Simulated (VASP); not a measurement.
A run of VASP 6.6.1:

INCAR

```
SYSTEM = ZrO2
PREC = Accurate
ENCUT = 520
EDIFF = 1E-7
ISMEAR = 0
SIGMA = 0.02
LREAL = .FALSE.
LASPH = .TRUE.
NELM = 120
ALGO = Normal
ISIF = 2
LWAVE = .FALSE.
LCHARG = .FALSE.
LDIPOL = .TRUE.
IDIPOL = 3
DIPOL = 0.5 0.5 0.500
GGA = PE
IVDW = 12
IBRION = 2
NSW = 60
EDIFFG = -0.01
GGA_COMPAT = .FALSE.
NELMIN = 4
NELMDL = -8
```

Contents of KPOINTS:

```
Automatic mesh
0
G
  12 12 1
  0 0 0
```

File POSCAR:

```
ZrO2
1.0
    3.3533576891      0.0000000000      0.0000000000
   -1.6766788446      2.9040929467      0.0000000000
    0.0000000000      0.0000000000     32.0000000000
Zr O
1 2
Direct
    0.0000000000      0.0000000000      0.5000000000
    0.3333333333      0.6666666667      0.5364410593
    0.3333333333      0.6666666667      0.4635589407
```

Potentials or basis: VASP PAW PBE potentials, release 64 (Zr_sv, O).

Launch:

```bash
$ cat potpaw_PBE.64/Zr_sv/POTCAR potpaw_PBE.64/O/POTCAR > POTCAR
$ mpirun -np 1 vasp_std > vasp.out
```

Hardware: 1 thread of Intel Xeon 8259CL, with other jobs on the host.

**Question.** How long does it take, and how much memory?

**Answer.** Run time: 7.7 min on 1 thread of Intel Xeon 8259CL (shared host), peak memory 0.54 GiB. Counts: scf iterations 58, k points 19, ion steps 3.
